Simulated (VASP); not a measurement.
# Ru (P6_3/mmc) in VASP: further runs

Ru is run at these levels: r2SCAN; tasks: single point.

Everything below comes from runs of VASP 6.6.1. Logs are shortened: lines on timing, memory, paths and dates and some standing lists are left out, and cuts for length are marked.

## Step 1: The cell of the first run

It takes space group P6_3/mmc (No. 194, hexagonal). The conventional cell has a = 2.645 Å, b = 2.645 Å, c = 4.187 Å, α = 90.00°, β = 90.00°, γ = 120.00°. Ru (site symmetry -6m2) has 12 Ru at 2.59 to 2.64 Å within 3.4 Å.

## Step 2: Single point, r2SCAN (12.68 Å³/atom)

File POSCAR:

```
Ru
1.0
    2.6447715792      0.0000000000      0.0000000000
   -1.3223857896      2.2904393748      0.0000000000
    0.0000000000      0.0000000000      4.1865037771
Ru
2
Direct
    0.3333333333      0.6666666667      0.2500000000
    0.6666666667      0.3333333333      0.7500000000
```

File INCAR.step1:

```
SYSTEM = Ru
ALGO = Normal ; EDIFF = 1E-4
ENCUT = 520 ; GGA = PE
ISMEAR = 0 ; LASPH = .True.
LCHARG = .False. ; LREAL = .False.
LWAVE = .True. ; NBANDS = 21
NELM = 100 ; PREC = Accurate
SIGMA = 0.1
```

File INCAR.step2:

```
SYSTEM = Ru
ALGO = Normal ; EDIFF = 1E-7
ENCUT = 520 ; ISIF = 2
ISMEAR = 0 ; ISTART = 1
LASPH = .True. ; LCHARG = .False.
LMIXTAU = .True. ; LREAL = .False.
LWAVE = .False. ; METAGGA = R2SCAN
NBANDS = 21 ; NELM = 100
PREC = Accurate ; SIGMA = 0.1
```

File KPOINTS:

```
k-points
0
Gamma
  18 18 10
  0 0 0
```

Potentials or basis: VASP PAW PBE potentials, release 64 (Ru_pv).

Command:

```bash
> cat potpaw_PBE.64/Ru_pv/POTCAR > POTCAR
> cp INCAR.step1 INCAR
> mpirun -np 1 vasp_std > vasp.out
> cp INCAR.step2 INCAR
> mpirun -np 1 vasp_std > vasp.out
```

OUTCAR:

```text
SYSTEM = Ru
   EDIFF = 1E-7
   ENCUT = 520
   ISIF = 2
   ISMEAR = 0
   ISTART = 1
   LASPH = .True.
   LREAL = .False.
   METAGGA = R2SCAN
   NELM = 100
   PREC = Accurate

 ion  position               nearest neighbor table
   1  0.333  0.667  0.250-   2 2.59   2 2.59   2 2.59   2 2.59   2 2.59   2 2.59
   2  0.667  0.333  0.750-   1 2.59   1 2.59   1 2.59   1 2.59   1 2.59   1 2.59

  LATTYP: Found a hexagonal cell.
 ALAT       =     2.6447715792
 C/A-ratio  =     1.5829358611

  Lattice vectors:

 A1 = (   2.6447715792,   0.0000000000,   0.0000000000)
 A2 = (  -1.3223857896,   2.2904393748,   0.0000000000)
 A3 = (   0.0000000000,   0.0000000000,   4.1865037771)

Analysis of symmetry for initial positions (statically):
=====================================================================
 Subroutine PRICEL returns:
 Original cell was already a primitive cell.

 Routine SETGRP: Setting up the symmetry group for a
 hexagonal supercell.

 Subroutine GETGRP returns: Found 24 space group operations
 (whereof 12 operations were pure point group operations)
 out of a pool of 24 trial point group operations.

The static configuration has the point symmetry D_3d.
 The point group associated with its full space group is D_6h.

Analysis of symmetry for dynamics (positions and initial velocities):
=====================================================================
 Subroutine PRICEL returns:
 Original cell was already a primitive cell.

 Routine SETGRP: Setting up the symmetry group for a
 hexagonal supercell.

 Subroutine GETGRP returns: Found 24 space group operations
 (whereof 12 operations were pure point group operations)
 out of a pool of 24 trial point group operations.

The dynamic configuration has the point symmetry D_3d.
 The point group associated with its full space group is D_6h.

 Subroutine INISYM returns: Found 24 space group operations
 (whereof 12 operations are pure point group operations),
 and found     1 'primitive' translations

----------------------------------------------------------------------------------------

                                     Primitive cell

  volume of cell :      25.3605

  direct lattice vectors                    reciprocal lattice vectors
     2.644771579  0.000000000  0.000000000     0.378104487  0.218298727  0.000000000
    -1.322385790  2.290439375  0.000000000     0.000000000  0.436597454  0.000000000
     0.000000000  0.000000000  4.186503777     0.000000000  0.000000000  0.238862797

  length of vectors
[... 81 lines left out ...]
   NELM   =    100;   NELMIN=  2; NELMDL=  0     # of ELM steps
   EDIFF  = 0.1E-06   stopping-criterion for ELM
   LREAL  =      F    real-space projection
   EDIFFG = 0.1E-05   stopping-criterion for IOM
   NSW    =      0    number of steps for IOM
   IBRION =     -1    ionic relax: 0-MD 1-quasi-New 2-CG
   NFREE  =      0    steps in history (QN), initial steepest desc. (CG)
   ISIF   =      2    stress and relaxation
   ISYM   =      2    0-nonsym 1-usesym 2-fastsym
   POTIM  = 0.5000    time-step for ionic-motion
   TEBEG  =    0.0;   TEEND  =   0.0 temperature during run
   PSTRESS=    0.0 pullay stress
   NELECT =      28.0000    total number of electrons
   NUPDOWN=      -1.0000    fix difference up-down
   EMIN   =  10.00;   EMAX   =-10.00  energy-range for DOS
   EFERMI =   0.00;   METHOD = LEGACY
   ISMEAR =     0;   SIGMA  =   0.10  broadening in eV -4-tet -1-fermi 0-gaus
   EFERMI_NEDOS =   21; number of points for ismear=-14 and -15
   IALGO  =     38    algorithm
   IMIX   =      4    mixing-type and parameters
     AMIX     =   0.40;   BMIX     =  1.00
     AMIX_MAG =   1.60;   BMIX_MAG =  1.00
  volume/ion in A,a.u.               =      12.68        85.57
  Fermi-wavevector in a.u.,A,eV,Ry     =   1.692030  3.197473 38.953004  2.862965
  Thomas-Fermi vector in A             =   2.773690
   LORBIT       =      0    0 simple, 1 ext, 2 COOP (PROOUT), +10 PAW based schemes
   METAGGA = R2SCAN    functional components
   LHFCALC =     F    Hartree Fock is set to
   AEXX    =    0.0000 exact exchange contribution
   IVDW    =     0    specifies the selected vdW correction
   LEPSILON=     F    determine dielectric tensor
   LRPA    =     F    only Hartree local field effects (RPA)
 non-spin polarized calculation
 Gauss-broadening in eV      SIGMA  =   0.10
  energy-cutoff  :      520.00
  volume of cell :       25.36
 maximum number of plane-waves:       699
 NGX is ok and might be reduce to    20

 number of electron      27.9999993 magnetization

 Free energy of the ion-electron system (eV)
  ---------------------------------------------------
  ext. energy  EPLUGINS =         0.00000000
  ---------------------------------------------------
  free energy    TOTEN  =       -50.72440128 eV

  energy without entropy =      -50.71640690  energy(sigma->0) =      -50.72040409

 E-fermi :  14.0124     XC(G=0): -15.8980

 val. band max:       13.9996703121   @ k =   0.1667  -0.0000   0.4000
 cond. band min:      14.0135753202   @ k =   0.1667   0.1111   0.3000
 fundamental gap:      0.0139050081
 Fermi energy:        14.0124204635

 k-point     1 :       0.0000    0.0000    0.0000
  band No.  band energies     occupation
      1     -31.3656      2.00000
      2     -30.1099      2.00000
      3     -30.1099      2.00000
      4     -29.8853      2.00000
      5     -29.8853      2.00000
      6     -29.8295      2.00000
[... 565 lines left out ...]
     20      22.4659      0.00000
     21      26.4477      0.00000

 [... further k-points ...]

------------------------ aborting loop because EDIFF is reached ----------------------------------------

  FORCE on cell =-STRESS in cart. coord.  units (eV):
  Direction    XX          YY          ZZ          XY          YZ          ZX
  --------------------------------------------------------------------------------------
  -------------------------------------------------------------------------------------
  Total        4.1536330      4.1536330      4.1842935      0.0000000      0.0000000     -0.0000000
  in kB      262.4099151    262.4099151    264.3469278      0.0000000      0.0000000     -0.0000000
  external PRESSURE =     263.0555860 kB  Pullay stress =       0.0000000 kB

 VOLUME and BASIS-vectors are now :
 -----------------------------------------------------------------------------
  energy-cutoff  :      520.00
  volume of cell :       25.36
      direct lattice vectors                 reciprocal lattice vectors
     2.644771579  0.000000000  0.000000000     0.378104487  0.218298727  0.000000000
    -1.322385790  2.290439375  0.000000000     0.000000000  0.436597454  0.000000000
     0.000000000  0.000000000  4.186503777     0.000000000  0.000000000  0.238862797

 POSITION                                       TOTAL-FORCE (eV/Angst)
 -----------------------------------------------------------------------------------
     -0.00000      1.52696      1.04663         0.000000      0.000000      0.000000
      1.32239      0.76348      3.13988        -0.000000     -0.000000      0.000000
 -----------------------------------------------------------------------------------
    total drift:                               -0.000000      0.000000     -0.000000

  FREE ENERGIE OF THE ION-ELECTRON SYSTEM (eV)
  ---------------------------------------------------
  free  energy   TOTEN  =       -50.7244012839 eV

  energy  without entropy=      -50.7164068961  energy(sigma->0) =      -50.72040409
```

OUTCAR.step1:

```text
SYSTEM = Ru
   EDIFF = 1E-4
   ENCUT = 520
   GGA = PE
   ISMEAR = 0
   LASPH = .True.
   LREAL = .False.
[... 800 lines left out ...]
     -0.00000      1.52696      1.04663        -0.000000     -0.000000      0.000000
      1.32239      0.76348      3.13988         0.000000      0.000000      0.000000
 -----------------------------------------------------------------------------------
    total drift:                               -0.000000      0.000000     -0.000000

  FREE ENERGIE OF THE ION-ELECTRON SYSTEM (eV)
  ---------------------------------------------------
  free  energy   TOTEN  =       -18.2758130950 eV

  energy  without entropy=      -18.2675811884  energy(sigma->0) =      -18.27169714
```

It took 16 min on 1 thread of AMD EPYC 7R13, shared host; peak memory 0.18 GiB.

Results:

```
Free energy            : -50.7244 eV
Pressure               : 26.3 GPa
Band gap on the k mesh : zero (bands 14 and 15 overlap by 3.61 eV)
```

Caveat: the cell stands under pressure; the PAW data sets were made with another functional, which shifts forces and pressure a little.

(Part 1 of 2 ends here.)
